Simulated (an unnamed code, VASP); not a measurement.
**Re: VASP beside the unnamed code**

The input INCAR:

```
  PREC = Accurate
  ENCUT = 520
  EDIFF = 1E-6
  ISMEAR = 0
  SIGMA = 0.15
  LREAL = F
  LASPH = T
  NELM = 100
  ALGO = Fast
  ISIF = 2
  LWAVE = F
  LCHARG = F
  GGA = PS
  NBANDS = 10
```

Contents of KPOINTS:

```
Automatic mesh
0
Gamma
  20 20 20
```

Contents of POSCAR:

```
Re
1.0
    0.0864062500      1.9750000000      1.9750000000
    1.9750000000      0.0864062500      1.9750000000
    2.0614062500      2.0614062500      0.0000000000
Re
1
Direct
    0.0000000000      0.0000000000      0.0000000000
```

Input for the unnamed code:

```yaml
crystal:
  lattice:
    - [0.08640625, 1.975, 1.975]
    - [1.975, 0.08640625, 1.975]
    - [2.06140625, 2.06140625, 0.0]
  atoms:
    - { symbol: Re, position: [0.0, 0.0, 0.0] }
basis:
  ecutwfc: 420
kpoints:
  mp_grid: { grid: [20, 20, 20] }
hamiltonian:
  xc: pbesol
scf:
  occupations: { method: gaussian, width: 0.15 }
output:
  forces: true
  stress: true
  eigenvalues: true
```

Change from the starting cell: strain +0.0875 x Voigt [0, 0, 0, 0, 0, 1], atoms carried along.

Alike in both runs: task single point; functional PBEsol; k mesh 20 × 20 × 20; occupations gaussian, width 0.15 eV; no spin polarisation.

```csv
,VASP,unnamed code
version,VASP 6.6.1,unnamed code
potentials or method,"VASP PAW PBE potentials, release 64 (Re)","scalar-relativistic, plane waves, PAW"
plane-wave cutoff (eV),520,420
valence electrons in the cell,7,15
```

|  | VASP | unnamed code | unnamed code less VASP |
| --- | --- | --- | --- |
| gap on the k mesh at the Fermi level (eV) | none | none | - |
| pressure (GPa) | -16.3 | -15.8 | +0.43 |
| traceless stress, the component that is largest in VASP (GPa) | -17.06 | -17.22 | -0.160 |

VASP's potentials were made for PBE, not for PBEsol. A gap of «none» marks a metal or a gap that the smearing closes. VASP's potentials hold 7 valence electrons a cell and the unnamed code's 15, so a difference there can come from the potentials and not from the codes.

Neither program's run includes spin-orbit coupling.

Run times:

|  | VASP | unnamed code |
| --- | --- | --- |
| wall time | not given | 14 s |
| run on | 1 core | 1 thread |
| processor | Intel Xeon 6975P-C (Granite Rapids) | Arm Neoverse V1 |
| launch command | `mpirun -np 1 vasp_std > vasp.out` | `dft run input.yaml --threads 1 --pin off --max-ram 2560MiB --backend cpu --events-out ev --progress --plain --runs-dir out` |

Each run was timed once on a host shared with other jobs, which can slow it. A time includes anything else that the run computed. The unnamed code was a development build. These times show the scale of the cost.
